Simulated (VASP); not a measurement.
Input of a VASP 6.6.1 run:

INCAR

```
SYSTEM = Mo
PREC     = Accurate       ! precision mode
ENCUT    = 500            ! plane-wave cutoff, eV
EDIFF    = 1E-6           ! SCF threshold, eV
ISMEAR   = 0              ! smearing method
SIGMA    = 0.1            ! smearing width, eV
LREAL    = .False.        ! projectors in reciprocal space
LASPH    = .True.         ! aspherical terms in the spheres
NELM     = 120            ! most SCF steps
ALGO     = Normal         ! electronic algorithm
ISIF     = 2              ! what is computed and relaxed
LWAVE    = .False.        ! write WAVECAR
LCHARG   = .False.        ! write CHGCAR
GGA      = PE             ! functional
NBANDS   = 13             ! bands
GGA_COMPAT= .False.
```

File KPOINTS:

```
Automatic mesh
0
Gamma
  18 18 18
  0 0 0
```

The input POSCAR:

```
Mo
1.0
   -1.5801833667      1.5801833667      1.5801833667
    1.5801833667     -1.5801833667      1.5801833667
    1.5801833667      1.5801833667     -1.5801833667
Mo
1
Direct
    0.0000000000      0.0000000000      0.0000000000
```

Potentials or basis: VASP PAW PBE potentials, release 64 (Mo_sv).

Run with:

```bash
$ cat potpaw_PBE.64/Mo_sv/POTCAR > POTCAR
$ mpirun -np 1 vasp_std > vasp.out
```

(1) Predict the pressure.

(2) Estimate the band gap on the k mesh.

Results:

(1) 0.6 GPa.

(2) zero (bands 7 and 8 overlap by 5.27 eV).

Time and hardware: the PBE single point behind this needed 22 s of wall time on one MPI rank of Intel Xeon 8481C. The host was shared, so the time is rough.
